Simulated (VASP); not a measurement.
# LaFeAsH (P4/nmm) in VASP: single point with PBE+U

Aim: the single point of LaFeAsH with PBE+U.

All numbers are computed with VASP 6.6.1; they aren't measurements. Logs are shortened: lines on timing, memory, paths and dates and some standing lists are left out, and cuts for length are marked.

**1. The cell of the first run**

It takes space group P4/nmm (No. 129, tetragonal). Conventional cell: a = 3.853 Å, b = 3.853 Å, c = 8.346 Å, α = 90.00°, β = 90.00°, γ = 90.00°. La (site symmetry 4mm) has 4 H at 2.26 Å within 3.0 Å. Within 3.0 Å of Fe (site symmetry -4m2) lie 4 As at 2.30 Å and 4 Fe at 2.72 Å. Within 3.0 Å of As (site symmetry 4mm) lie 4 Fe at 2.30 Å. H (site symmetry -4m2) has 4 La at 2.26 Å and 4 H at 2.72 Å within 3.0 Å.

**2. Single point, PBE+U, collinear spin, ferromagnetic start**

INCAR reads:

```
SYSTEM = LaFeAsH
ALGO     = Normal         ! electronic algorithm
EDIFF    = 1E-6           ! SCF threshold, eV
ENCUT    = 600            ! plane-wave cutoff, eV
GGA      = PE             ! functional
GGA_COMPAT= .False.      
ISIF     = 2              ! what is computed and relaxed
ISMEAR   = 0              ! smearing method
ISPIN    = 2              ! spin polarisation
LASPH    = .True.         ! aspherical terms in the spheres
LCHARG   = .False.        ! write CHGCAR
LDAU     = .True.         ! DFT+U
LDAUJ    = 0 0 0 0      
LDAUL    = -1 2 -1 -1     ! shell
LDAUPRINT= 1            
LDAUTYPE = 2            
LDAUU    = 0 5.3 0 0      ! U, eV
LMAXMIX  = 6              ! l up to which the mixer works
LORBIT   = 11             ! projections on sites
LREAL    = .False.        ! projectors in reciprocal space
LWAVE    = .False.        ! write WAVECAR
MAGMOM   = 0 0 4 4 0 0 0 0 ! initial moments
NBANDS   = 39             ! bands
NELM     = 200            ! most SCF steps
PREC     = Accurate       ! precision mode
SIGMA    = 0.1            ! smearing width, eV
```

KPOINTS reads:

```
k-points
0
Gamma
  6 6 2
  0 0 0
```

POSCAR reads:

```
LaFeAsH
1.0
    3.8532183500      0.0000000000      0.0000000000
    0.0000000000      3.8532183500      0.0000000000
    0.0000000000      0.0000000000      8.3464292400
La Fe As H
2 2 2 2
Direct
    0.5000000000      0.0000000000      0.1415400000
    0.0000000000      0.5000000000      0.8584600000
    0.0000000000      0.0000000000      0.5000000000
    0.5000000000      0.5000000000      0.5000000000
    0.5000000000      0.0000000000      0.6512000000
    0.0000000000      0.5000000000      0.3488000000
    0.0000000000      0.0000000000      0.0000000000
    0.5000000000      0.5000000000      0.0000000000
```

Potentials or basis: VASP PAW PBE potentials, release 64 (La, Fe, As, H).

Run with:

```
cat potpaw_PBE.64/La/POTCAR potpaw_PBE.64/Fe/POTCAR potpaw_PBE.64/As/POTCAR potpaw_PBE.64/H/POTCAR > POTCAR
mpirun -np 1 vasp_std > vasp.out
```

OUTCAR:

```text
SYSTEM = LaFeAsH
   EDIFF = 1E-6
   ENCUT = 600
   GGA = PE
   ISIF = 2
   ISMEAR = 0
   ISPIN = 2
   LASPH = .True.
   LORBIT = 11
   LREAL = .False.
   NELM = 200
   PREC = Accurate

 ion  position               nearest neighbor table
   1  0.500  0.000  0.142-   7 2.26   8 2.26   8 2.26   7 2.26   6 3.23   6 3.23   6 3.23   6 3.23
                             2 3.61   2 3.61   2 3.61   2 3.61
   2  0.000  0.500  0.858-   7 2.26   8 2.26   7 2.26   8 2.26   5 3.23   5 3.23   5 3.23   5 3.23
                             1 3.61   1 3.61   1 3.61   1 3.61
   3  0.000  0.000  0.500-   5 2.30   6 2.30   6 2.30   5 2.30   4 2.72   4 2.72   4 2.72   4 2.72

   4  0.500  0.500  0.500-   5 2.30   6 2.30   5 2.30   6 2.30   3 2.72   3 2.72   3 2.72   3 2.72

   5  0.500  0.000  0.651-   3 2.30   4 2.30   4 2.30   3 2.30   2 3.23   2 3.23   2 3.23   2 3.23

   6  0.000  0.500  0.349-   3 2.30   4 2.30   3 2.30   4 2.30   1 3.23   1 3.23   1 3.23   1 3.23

   7  0.000  0.000  0.000-   1 2.26   2 2.26   2 2.26   1 2.26
   8  0.500  0.500  0.000-   1 2.26   2 2.26   1 2.26   2 2.26

  LATTYP: Found a simple tetragonal cell.
 ALAT       =     3.8532183500
 C/A-ratio  =     2.1660929856

  Lattice vectors:

 A1 = (   3.8532183500,   0.0000000000,   0.0000000000)
 A2 = (   0.0000000000,   3.8532183500,   0.0000000000)
 A3 = (   0.0000000000,   0.0000000000,   8.3464292400)

Analysis of symmetry for initial positions (statically):
=====================================================================
 Subroutine PRICEL returns:
 Original cell was already a primitive cell.

 Routine SETGRP: Setting up the symmetry group for a
 simple tetragonal supercell.

 Subroutine GETGRP returns: Found 16 space group operations
 (whereof  8 operations were pure point group operations)
 out of a pool of 16 trial point group operations.

The static configuration has the point symmetry D_2d.
 The point group associated with its full space group is D_4h.

Analysis of symmetry for dynamics (positions and initial velocities):
=====================================================================
 Subroutine PRICEL returns:
 Original cell was already a primitive cell.

 Routine SETGRP: Setting up the symmetry group for a
 simple tetragonal supercell.

 Subroutine GETGRP returns: Found 16 space group operations
 (whereof  8 operations were pure point group operations)
 out of a pool of 16 trial point group operations.

The dynamic configuration has the point symmetry D_2d.
 The point group associated with its full space group is D_4h.

Analysis of structural, dynamic, and magnetic symmetry:
=====================================================================
 Subroutine PRICEL returns:
 Original cell was already a primitive cell.

 Routine SETGRP: Setting up the symmetry group for a
 simple tetragonal supercell.

 Subroutine GETGRP returns: Found 16 space group operations
 (whereof  8 operations were pure point group operations)
 out of a pool of 16 trial point group operations.

The overall configuration has the point symmetry D_2d.
 The point group associated with its full space group is D_4h.

 Subroutine INISYM returns: Found 16 space group operations
 (whereof  8 operations are pure point group operations),
 and found     1 'primitive' translations

----------------------------------------------------------------------------------------

[... 162 lines left out ...]
 occupancies and eigenvectors

  o =  0.1559  v =  0.0000  0.0000  0.0000  0.0000  0.0000  0.0000 -0.0000  0.0000  0.0000 -1.0000      0.0000  0.0000  0.0000  0.0000  0.0000  0.0000  0.0000  0.0000  0.0000  0.0000
  o =  0.1853  v =  0.0000  0.0000  0.0000  0.0000  0.0000  0.0000  0.0395 -0.0000 -0.9992 -0.0000      0.0000  0.0000  0.0000  0.0000  0.0000  0.0000  0.0000  0.0000  0.0000  0.0000
  o =  0.1853  v =  0.0000  0.0000  0.0000  0.0000  0.0000  0.0000 -0.9992  0.0000 -0.0395  0.0000      0.0000  0.0000  0.0000  0.0000  0.0000  0.0000  0.0000  0.0000  0.0000  0.0000
  o =  0.4185  v =  0.0000  0.0000  0.0000  0.0000  0.0000  1.0000  0.0000  0.0000  0.0000  0.0000      0.0000  0.0000  0.0000  0.0000  0.0000  0.0000  0.0000  0.0000  0.0000  0.0000
  o =  0.7897  v =  0.0000  0.0000  0.0000  0.0000  0.0000  0.0000  0.0000  1.0000 -0.0000  0.0000      0.0000  0.0000  0.0000  0.0000  0.0000  0.0000  0.0000  0.0000  0.0000  0.0000
  o =  0.9389  v =  0.0000 -0.0000 -1.0000 -0.0000 -0.0000  0.0000  0.0000  0.0000  0.0000  0.0000      0.0000  0.0000  0.0000  0.0000  0.0000  0.0000  0.0000  0.0000  0.0000  0.0000
  o =  0.9395  v =  0.0000 -0.9817  0.0000 -0.1904  0.0000  0.0000  0.0000  0.0000  0.0000  0.0000      0.0000  0.0000  0.0000  0.0000  0.0000  0.0000  0.0000  0.0000  0.0000  0.0000
  o =  0.9395  v =  0.0000 -0.1904 -0.0000  0.9817  0.0000  0.0000  0.0000  0.0000  0.0000  0.0000      0.0000  0.0000  0.0000  0.0000  0.0000  0.0000  0.0000  0.0000  0.0000  0.0000
  o =  0.9415  v =  0.0000 -0.0000  0.0000 -0.0000 -1.0000  0.0000  0.0000  0.0000  0.0000  0.0000      0.0000  0.0000  0.0000  0.0000  0.0000  0.0000  0.0000  0.0000  0.0000  0.0000
  o =  0.9616  v =  1.0000  0.0000  0.0000  0.0000  0.0000  0.0000  0.0000  0.0000  0.0000  0.0000      0.0000  0.0000  0.0000  0.0000  0.0000  0.0000  0.0000  0.0000  0.0000  0.0000

atom =   4  type =  2  l = 2

 onsite density matrix

spin component  1

  0.9616  0.0000  0.0000  0.0000 -0.0000
  0.0000  0.9395 -0.0000  0.0000  0.0000
  0.0000 -0.0000  0.9389 -0.0000 -0.0000
  0.0000  0.0000 -0.0000  0.9395  0.0000
 -0.0000  0.0000 -0.0000  0.0000  0.9415

spin component  2

  0.4185 -0.0000  0.0000 -0.0000  0.0000
 -0.0000  0.1853 -0.0000  0.0000 -0.0000
  0.0000 -0.0000  0.7897  0.0000 -0.0000
 -0.0000  0.0000  0.0000  0.1853 -0.0000
  0.0000 -0.0000 -0.0000 -0.0000  0.1559

 occupancies and eigenvectors

  o =  0.1559  v =  0.0000  0.0000  0.0000  0.0000  0.0000  0.0000 -0.0000  0.0000 -0.0000  1.0000      0.0000  0.0000  0.0000  0.0000  0.0000  0.0000  0.0000  0.0000  0.0000  0.0000
  o =  0.1853  v =  0.0000  0.0000  0.0000  0.0000  0.0000  0.0000 -0.0685 -0.0000  0.9977 -0.0000      0.0000  0.0000  0.0000  0.0000  0.0000  0.0000  0.0000  0.0000  0.0000  0.0000
  o =  0.1853  v =  0.0000  0.0000  0.0000  0.0000  0.0000  0.0000 -0.9977  0.0000 -0.0685 -0.0000      0.0000  0.0000  0.0000  0.0000  0.0000  0.0000  0.0000  0.0000  0.0000  0.0000
  o =  0.4185  v =  0.0000  0.0000  0.0000  0.0000  0.0000  1.0000  0.0000  0.0000  0.0000  0.0000      0.0000  0.0000  0.0000  0.0000  0.0000  0.0000  0.0000  0.0000  0.0000  0.0000
  o =  0.7897  v =  0.0000  0.0000  0.0000  0.0000  0.0000  0.0000 -0.0000 -1.0000 -0.0000  0.0000      0.0000  0.0000  0.0000  0.0000  0.0000  0.0000  0.0000  0.0000  0.0000  0.0000
  o =  0.9389  v =  0.0000  0.0000 -1.0000  0.0000 -0.0000  0.0000  0.0000  0.0000  0.0000  0.0000      0.0000  0.0000  0.0000  0.0000  0.0000  0.0000  0.0000  0.0000  0.0000  0.0000
  o =  0.9395  v =  0.0000  0.9688  0.0000  0.2480  0.0000  0.0000  0.0000  0.0000  0.0000  0.0000      0.0000  0.0000  0.0000  0.0000  0.0000  0.0000  0.0000  0.0000  0.0000  0.0000
  o =  0.9395  v =  0.0000  0.2480 -0.0000 -0.9688  0.0000  0.0000  0.0000  0.0000  0.0000  0.0000      0.0000  0.0000  0.0000  0.0000  0.0000  0.0000  0.0000  0.0000  0.0000  0.0000
  o =  0.9415  v =  0.0000 -0.0000 -0.0000 -0.0000  1.0000  0.0000  0.0000  0.0000  0.0000  0.0000      0.0000  0.0000  0.0000  0.0000  0.0000  0.0000  0.0000  0.0000  0.0000  0.0000
  o =  0.9616  v =  1.0000  0.0000  0.0000  0.0000  0.0000  0.0000  0.0000  0.0000  0.0000  0.0000      0.0000  0.0000  0.0000  0.0000  0.0000  0.0000  0.0000  0.0000  0.0000  0.0000

 number of electron      49.9999984 magnetization       5.8850571

 Free energy of the ion-electron system (eV)
  ---------------------------------------------------
  ext. energy  EPLUGINS =         0.00000000
  ---------------------------------------------------
  free energy    TOTEN  =       -38.74087136 eV

  energy without entropy =      -38.72801880  energy(sigma->0) =      -38.73444508

 E-fermi :   8.7218     XC(G=0): -10.9917

 val. band max:        8.7133560082   @ k =   0.1667   0.0000   0.5000
 cond. band min:       8.7943326595   @ k =   0.5000   0.1667   0.0000
 fundamental gap:      0.0809766513
 Fermi energy:         8.7217550193

 spin component 1

 k-point     1 :       0.0000    0.0000    0.0000
  band No.  band energies     occupation
      1     -24.5154      1.00000
      2     -24.2752      1.00000
      3      -8.8838      1.00000
      4      -8.1729      1.00000
      5      -8.1729      1.00000
      6      -7.9482      1.00000
[... 789 lines left out ...]
     36      10.6017      0.00000
     37      10.6464      0.00000
 Fermi energy:         8.7217550193

 spin component 2

 k-point     1 :       0.0000    0.0000    0.0000
  band No.  band energies     occupation
      1     -24.5078      1.00000
      2     -24.2674      1.00000
      3      -8.9118      1.00000
      4      -8.1391      1.00000
      5      -8.1391      1.00000
      6      -7.9795      1.00000
[... 789 lines left out ...]
     36      10.6616      0.00000
     37      10.6621      0.00000
 [bands above 37 left out]

------------------------ aborting loop because EDIFF is reached ----------------------------------------

  FORCE on cell =-STRESS in cart. coord.  units (eV):
  Direction    XX          YY          ZZ          XY          YZ          ZX
  --------------------------------------------------------------------------------------
  -------------------------------------------------------------------------------------
  Total       16.6133760     16.6133760     10.3956688      0.0000000      0.0000000      0.0000000
  in kB      214.7931965    214.7931965    134.4048872      0.0000000      0.0000000      0.0000000
  external PRESSURE =     187.9970934 kB  Pullay stress =       0.0000000 kB

 VOLUME and BASIS-vectors are now :
 -----------------------------------------------------------------------------
  energy-cutoff  :      600.00
  volume of cell :      123.92
      direct lattice vectors                 reciprocal lattice vectors
     3.853218350  0.000000000  0.000000000     0.259523315  0.000000000  0.000000000
     0.000000000  3.853218350  0.000000000     0.000000000  0.259523315  0.000000000
     0.000000000  0.000000000  8.346429240     0.000000000  0.000000000  0.119811715

 POSITION                                       TOTAL-FORCE (eV/Angst)
 -----------------------------------------------------------------------------------
      1.92661      0.00000      1.18135        -0.000000      0.000000      2.933759
      0.00000      1.92661      7.16508         0.000000      0.000000     -2.933759
      0.00000      0.00000      4.17321         0.000000      0.000000      0.000000
      1.92661      1.92661      4.17321         0.000000      0.000000      0.000000
      1.92661      0.00000      5.43519         0.000000      0.000000      4.604588
      0.00000      1.92661      2.91123         0.000000      0.000000     -4.604588
      0.00000      0.00000      0.00000        -0.000000      0.000000      0.000000
      1.92661      1.92661      0.00000         0.000000      0.000000      0.000000
 -----------------------------------------------------------------------------------
    total drift:                                0.000000      0.000000      0.000000

  FREE ENERGIE OF THE ION-ELECTRON SYSTEM (eV)
  ---------------------------------------------------
  free  energy   TOTEN  =       -38.7408713552 eV

  energy  without entropy=      -38.7280187972  energy(sigma->0) =      -38.73444508

 total charge

# of ion       s       p       d       f       tot
--------------------------------------------------
    1        2.024   5.653   0.784   0.173   8.635
    2        2.024   5.653   0.784   0.173   8.635
    3        0.435   0.582   6.423   0.000   7.439
    4        0.435   0.582   6.423   0.000   7.439
    5        1.201   1.696   0.074   0.000   2.970
    6        1.201   1.696   0.074   0.000   2.970
    7        0.593   0.008   0.000   0.000   0.601
    8        0.593   0.008   0.000   0.000   0.601
--------------------------------------------------
tot          8.506  15.878  14.562   0.346  39.292

 magnetization (x)

# of ion       s       p       d       f       tot
--------------------------------------------------
    1        0.000   0.000   0.011   0.009   0.020
    2        0.000   0.000   0.011   0.009   0.020
    3        0.021   0.025   2.982   0.000   3.027
    4        0.021   0.025   2.982   0.000   3.027
    5       -0.003  -0.041   0.001   0.000  -0.044
    6       -0.003  -0.041   0.001   0.000  -0.044
    7        0.001   0.000   0.000   0.000   0.001
    8        0.001   0.000   0.000   0.000   0.001
--------------------------------------------------
tot          0.038  -0.033   5.987   0.018   6.010
```

Run time: 7.8 min. Hardware: 1 thread of Intel Xeon (Emerald Rapids), shared host; peak memory 0.46 GiB.

Results:

```
Free energy                                           : -38.7409 eV
Pressure                                              : 18.8 GPa
Largest force                                         : 4.605 eV/Å
Net moment                                            : 5.89 μB per cell
Site moments                                          : La +0.02; Fe +3.03; As -0.04; H +0.00 μB
Valence electrons inside the program's atomic spheres : La 8.63; Fe 7.44; As 2.97; H 0.60
```

Forces on the atoms (eV/Å):
```
La   0.000  0.000  2.934
La   0.000  0.000 -2.934
Fe   0.000  0.000  0.000
Fe   0.000  0.000  0.000
As   0.000  0.000  4.605
As   0.000  0.000 -4.605
H    0.000  0.000  0.000
H    0.000  0.000  0.000
```

Eigenvalues of the final occupation matrices:
| site | spin | trace | eigenvalues |
| --- | --- | --- | --- |
| site 3 d | 1 | 4.72 | 0.94 0.94 0.94 0.94 0.96 |
| site 3 d | 2 | 1.73 | 0.16 0.19 0.19 0.42 0.79 |
| site 4 d | 1 | 4.72 | 0.94 0.94 0.94 0.94 0.96 |
| site 4 d | 2 | 1.73 | 0.16 0.19 0.19 0.42 0.79 |

Caveat: the k points lie up to 0.38 Å⁻¹ apart; spin-orbit coupling is left out, which moves the levels of the heavy elements; the run started ferromagnetic, and an antiferromagnetic order may lie lower in energy; the U is typed as a test and isn't derived for this compound; forces of over 1 eV/Å act on the atoms, so gaps and moduli don't describe the material at rest. The state reached can hang on the start; a lower one may exist.
